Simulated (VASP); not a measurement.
# SrO (Fm-3m) in VASP: single point with LDA

Aim: the single point of SrO with LDA.

All numbers are computed with VASP 6.6.1; they aren't measurements. Logs are shortened: lines on timing, memory, paths and dates and some standing lists are left out, and cuts for length are marked.

## Step 1: The cell of the first run

Symmetry: Fm-3m, No. 225, cubic system. The conventional cell has a = 5.133 Å, b = 5.133 Å, c = 5.133 Å, α = 90.00°, β = 90.00°, γ = 90.00°. Within 3.4 Å of Sr (site symmetry m-3m) lie 6 O at 2.57 Å. O (site symmetry m-3m) has 6 Sr at 2.57 Å within 3.4 Å.

## Step 2: Single point, LDA

Input file INCAR:

```
ALGO = Normal
EDIFF = 1E-6
ENCUT = 600
GGA = CA
GGA_COMPAT = F
ISIF = 2
ISMEAR = 0
LASPH = T
LCHARG = T
LELF = T
LREAL = F
LVHAR = T
LWAVE = F
NBANDS = 15
NELM = 120
PREC = Accurate
SIGMA = 0.01
```

Input file KPOINTS:

```
k-points
0
Gamma
  6 6 6
```

Input file POSCAR:

```
SrO
1.0
    0.0000000000      2.5663000000      2.5663000000
    2.5663000000      0.0000000000      2.5663000000
    2.5663000000      2.5663000000      0.0000000000
Sr O
1 1
Direct
    0.5000000000      0.5000000000      0.5000000000
    0.0000000000      0.0000000000      0.0000000000
```

Potentials or basis: VASP PAW LDA potentials, release 64 (Sr_sv, O).

Started as:

```console
$ cat potpaw_LDA.64/Sr_sv/POTCAR potpaw_LDA.64/O/POTCAR > POTCAR
$ mpirun -np 1 vasp_std > vasp.out
```

OUTCAR:

```text
EDIFF = 1E-6
   ENCUT = 600
   GGA = CA
   ISIF = 2
   ISMEAR = 0
   LASPH = T
   LREAL = F
   NELM = 120
   PREC = Accurate

 ion  position               nearest neighbor table
   1  0.500  0.500  0.500-   2 2.57   2 2.57   2 2.57   2 2.57   2 2.57   2 2.57
   2  0.000  0.000  0.000-   1 2.57   1 2.57   1 2.57   1 2.57   1 2.57   1 2.57

  LATTYP: Found a face centered cubic cell.
 ALAT       =     5.1326000000

  Lattice vectors:

 A1 = (   0.0000000000,   2.5663000000,   2.5663000000)
 A2 = (   2.5663000000,   0.0000000000,   2.5663000000)
 A3 = (   2.5663000000,   2.5663000000,   0.0000000000)

Analysis of symmetry for initial positions (statically):
=====================================================================
 Subroutine PRICEL returns:
 Original cell was already a primitive cell.

 Routine SETGRP: Setting up the symmetry group for a
 face centered cubic supercell.

 Subroutine GETGRP returns: Found 48 space group operations
 (whereof 48 operations were pure point group operations)
 out of a pool of 48 trial point group operations.

The static configuration has the point symmetry O_h .

Analysis of symmetry for dynamics (positions and initial velocities):
=====================================================================
 Subroutine PRICEL returns:
 Original cell was already a primitive cell.

 Routine SETGRP: Setting up the symmetry group for a
 face centered cubic supercell.

 Subroutine GETGRP returns: Found 48 space group operations
 (whereof 48 operations were pure point group operations)
 out of a pool of 48 trial point group operations.

The dynamic configuration has the point symmetry O_h .

 Subroutine INISYM returns: Found 48 space group operations
 (whereof 48 operations are pure point group operations),
 and found     1 'primitive' translations

----------------------------------------------------------------------------------------

                                     Primitive cell

  volume of cell :      33.8028

  direct lattice vectors                    reciprocal lattice vectors
     0.000000000  2.566300000  2.566300000    -0.194833028  0.194833028  0.194833028
     2.566300000  0.000000000  2.566300000     0.194833028 -0.194833028  0.194833028
     2.566300000  2.566300000  0.000000000     0.194833028  0.194833028 -0.194833028

  length of vectors
     3.629296265  3.629296265  3.629296265     0.337460704  0.337460704  0.337460704

  position of ions in fractional coordinates (direct lattice)
     0.500000000  0.500000000  0.500000000
     0.000000000  0.000000000  0.000000000

  ion indices of the primitive-cell ions
   primitive index   ion index
                 1           1
                 2           2

----------------------------------------------------------------------------------------

 KPOINTS: k-points

Automatic generation of k-mesh.
 Grid dimensions read from file:
 generate k-points for:    6    6    6

 Generating k-lattice:

  Cartesian coordinates                     Fractional coordinates (reciprocal lattice)
    -0.032472171  0.032472171  0.032472171     0.166666667  0.000000000  0.000000000
     0.032472171 -0.032472171  0.032472171     0.000000000  0.166666667  0.000000000
     0.032472171  0.032472171 -0.032472171     0.000000000  0.000000000  0.166666667

  Length of vectors
     0.056243451  0.056243451  0.056243451

  Shift w.r.t. Gamma in fractional coordinates (k-lattice)
     0.000000000  0.000000000  0.000000000

 Subroutine IBZKPT returns following result:
 ===========================================

 Found     16 irreducible k-points:

 Following reciprocal coordinates:
            Coordinates               Weight
  0.000000  0.000000  0.000000      1.000000
  0.166667  0.000000  0.000000      8.000000
  0.333333  0.000000  0.000000      8.000000
  0.500000  0.000000  0.000000      4.000000
  0.166667  0.166667  0.000000      6.000000
  0.333333  0.166667  0.000000     24.000000
[... 8 lines left out ...]
 -0.333333  0.333333  0.166667     24.000000
 -0.333333  0.500000  0.166667     12.000000
   k-points           NKPTS =     16   k-points in BZ     NKDIM =     16   number of bands    NBANDS=     15
   number of dos      NEDOS =    301   number of ions     NIONS =      2
   total plane-waves  NPLWV =  27000
   dimension x,y,z NGX =    30 NGY =   30 NGZ =   30
   dimension x,y,z NGXF=    60 NGYF=   60 NGZF=   60
   ions per type =               1   1
   NGX,Y,Z   is equivalent  to a cutoff of  13.74, 13.74, 13.74 a.u.
   NGXF,Y,Z  is equivalent  to a cutoff of  27.48, 27.48, 27.48 a.u.
 SYSTEM =  unknown system
   PREC   = accura    normal or accurate (medium, high low for compatibility)
   ISTART =      0    job   : 0-new  1-cont  2-samecut
   ICHARG =      2    charge: 1-file 2-atom 10-const
   ISPIN  =      1    spin polarized calculation?
   LNONCOLLINEAR =      F non collinear calculations
   LSORBIT =      F    spin-orbit coupling
   LASPH  =      T    aspherical Exc in radial PAW
   ENCUT  =  600.0 eV  44.10 Ry    6.64 a.u.   7.25  7.25  7.25*2*pi/ulx,y,z
   NELM   =    120;   NELMIN=  2; NELMDL= -5     # of ELM steps
   EDIFF  = 0.1E-05   stopping-criterion for ELM
   LREAL  =      F    real-space projection
   EDIFFG = 0.1E-04   stopping-criterion for IOM
   NSW    =      0    number of steps for IOM
   IBRION =     -1    ionic relax: 0-MD 1-quasi-New 2-CG
   NFREE  =      0    steps in history (QN), initial steepest desc. (CG)
   ISIF   =      2    stress and relaxation
   ISYM   =      2    0-nonsym 1-usesym 2-fastsym
   POTIM  = 0.5000    time-step for ionic-motion
   TEBEG  =    0.0;   TEEND  =   0.0 temperature during run
   PSTRESS=    0.0 pullay stress
   NELECT =      16.0000    total number of electrons
   NUPDOWN=      -1.0000    fix difference up-down
   EMIN   =  10.00;   EMAX   =-10.00  energy-range for DOS
   EFERMI =   0.00;   METHOD = LEGACY
   ISMEAR =     0;   SIGMA  =   0.01  broadening in eV -4-tet -1-fermi 0-gaus
   EFERMI_NEDOS =   21; number of points for ismear=-14 and -15
   IALGO  =     38    algorithm
   IMIX   =      4    mixing-type and parameters
     AMIX     =   0.40;   BMIX     =  1.00
     AMIX_MAG =   1.60;   BMIX_MAG =  1.00
  volume/ion in A,a.u.               =      16.90       114.06
  Fermi-wavevector in a.u.,A,eV,Ry     =   1.275843  2.410995 22.147245  1.627777
  Thomas-Fermi vector in A             =   2.408533
   LORBIT       =      0    0 simple, 1 ext, 2 COOP (PROOUT), +10 PAW based schemes
   GGA     = CA    functional components
   LHFCALC =     F    Hartree Fock is set to
   AEXX    =    0.0000 exact exchange contribution
   IVDW    =     0    specifies the selected vdW correction
   LEPSILON=     F    determine dielectric tensor
   LRPA    =     F    only Hartree local field effects (RPA)
 non-spin polarized calculation
 Gauss-broadening in eV      SIGMA  =   0.01
  energy-cutoff  :      600.00
  volume of cell :       33.80
 maximum number of plane-waves:      1158
 NGX is ok and might be reduce to    30
   NGX = 15   NGY = 15   NGZ = 15

 number of electron      15.9999997 magnetization

 Free energy of the ion-electron system (eV)
  ---------------------------------------------------
  ext. energy  EPLUGINS =         0.00000000
  ---------------------------------------------------
  free energy    TOTEN  =       -13.37939447 eV

  energy without entropy =      -13.37939447  energy(sigma->0) =      -13.37939447

 E-fermi :   1.4726     XC(G=0): -10.5530

 val. band max:        1.3687222439   @ k =   0.0000   0.0000   0.0000
 cond. band min:       4.4650093232   @ k =   0.5000   0.5000   0.0000
 fundamental gap:      3.0962870793
 Fermi energy:         1.4725951979

 k-point     1 :       0.0000    0.0000    0.0000
  band No.  band energies     occupation
      1     -30.6964      2.00000
      2     -13.3979      2.00000
      3     -12.4169      2.00000
      4     -12.4169      2.00000
      5     -12.4169      2.00000
      6       1.3687      2.00000
      7       1.3687      2.00000
      8       1.3687      2.00000
      9       5.2088      0.00000
     10       7.4854      0.00000
     11       7.4854      0.00000
     12       7.4854      0.00000
     13       9.7221      0.00000
     14       9.7221      0.00000
     15      13.8367      0.00000

 k-point     2 :       0.1667    0.0000    0.0000
  band No.  band energies     occupation
      1     -30.6599      2.00000
      2     -14.0207      2.00000
      3     -12.4390      2.00000
      4     -12.4390      2.00000
      5     -11.8805      2.00000
      6       0.6130      2.00000
      7       1.0293      2.00000
      8       1.0293      2.00000
      9       6.3808      0.00000
     10       7.2714      0.00000
     11       8.0320      0.00000
     12       8.0320      0.00000
     13      10.4360      0.00000
     14      10.4360      0.00000
     15      15.5460      0.00000

 k-point     3 :       0.3333    0.0000    0.0000
  band No.  band energies     occupation
      1     -30.5855      2.00000
      2     -14.7533      2.00000
      3     -12.4822      2.00000
      4     -12.4822      2.00000
      5     -11.3215      2.00000
      6      -0.4507      2.00000
      7       0.4509      2.00000
      8       0.4509      2.00000
      9       7.4625      0.00000
     10       8.5229      0.00000
     11       9.3620      0.00000
     12       9.3620      0.00000
     13      12.0364      0.00000
     14      12.0364      0.00000
     15      17.1960      0.00000
[... 199 lines left out ...]
 k-point    15 :      -0.3333    0.3333    0.1667
  band No.  band energies     occupation
      1     -30.5140      2.00000
      2     -14.4785      2.00000
      3     -12.9870      2.00000
      4     -12.8273      2.00000
      5     -11.6498      2.00000
      6      -0.0040      2.00000
      7       0.6851      2.00000
      8       0.7511      2.00000
      9       7.4748      0.00000
     10       7.5959      0.00000
     11      10.3788      0.00000
     12      11.4944      0.00000
     13      12.8902      0.00000
     14      14.1879      0.00000
     15      15.0458      0.00000

 k-point    16 :      -0.3333    0.5000    0.1667
  band No.  band energies     occupation
      1     -30.5032      2.00000
      2     -14.0208      2.00000
      3     -13.2914      2.00000
      4     -12.9748      2.00000
      5     -11.9581      2.00000
      6       0.4589      2.00000
      7       0.9162      2.00000
      8       1.0298      2.00000
      9       5.8808      0.00000
     10       8.8620      0.00000
     11       9.8509      0.00000
     12      12.4301      0.00000
     13      12.5716      0.00000
     14      14.1705      0.00000
     15      14.8303      0.00000

------------------------ aborting loop because EDIFF is reached ----------------------------------------

  FORCE on cell =-STRESS in cart. coord.  units (eV):
  Direction    XX          YY          ZZ          XY          YZ          ZX
  --------------------------------------------------------------------------------------
  -------------------------------------------------------------------------------------
  Total       -0.6826545     -0.6826545     -0.6826545      0.0000000      0.0000000      0.0000000
  in kB      -32.3563319    -32.3563319    -32.3563319      0.0000000      0.0000000      0.0000000
  external PRESSURE =     -32.3563319 kB  Pullay stress =       0.0000000 kB

 VOLUME and BASIS-vectors are now :
 -----------------------------------------------------------------------------
  energy-cutoff  :      600.00
  volume of cell :       33.80
      direct lattice vectors                 reciprocal lattice vectors
     0.000000000  2.566300000  2.566300000    -0.194833028  0.194833028  0.194833028
     2.566300000  0.000000000  2.566300000     0.194833028 -0.194833028  0.194833028
     2.566300000  2.566300000  0.000000000     0.194833028  0.194833028 -0.194833028

 POSITION                                       TOTAL-FORCE (eV/Angst)
 -----------------------------------------------------------------------------------
      2.56630      2.56630      2.56630         0.000000      0.000000      0.000000
      0.00000      0.00000      0.00000        -0.000000     -0.000000     -0.000000
 -----------------------------------------------------------------------------------
    total drift:                               -0.000000      0.000000      0.000000

  FREE ENERGIE OF THE ION-ELECTRON SYSTEM (eV)
  ---------------------------------------------------
  free  energy   TOTEN  =       -13.3793944654 eV

  energy  without entropy=      -13.3793944654  energy(sigma->0) =      -13.37939447
```

It took 10 s on 1 thread of AMD EPYC 7R43 (Zen 3), shared host; peak memory 0.12 GiB.

What came out:

```yaml
Free_energy: -13.3794 eV
Pressure: -3.2 GPa
Band_gap_on_the_k_mesh: 3.10 eV (least direct gap 3.18 eV)
```

Levels at points of the mesh, in eV from the valence-band top:
| k point | band 5 | band 6 | band 7 | band 8 | band 9 | band 10 | band 11 | band 12 |
| --- | --- | --- | --- | --- | --- | --- | --- | --- |
| (0.00, 0.00, 0.00) | -13.79 | 0.00 | 0.00 | 0.00 | 3.84 | 6.12 | 6.12 | 6.12 |
| (0.50, 0.00, 0.00) | -12.49 | -2.25 | -1.17 | -1.17 | 6.47 | 8.31 | 8.83 | 8.83 |
| (0.50, 0.50, 0.00) | -14.18 | -0.42 | -0.08 | -0.08 | 3.10 | 7.80 | 10.22 | 10.22 |

Caveat: the cell stands under tension. As with any semilocal functional, this LDA gap is likely too small.
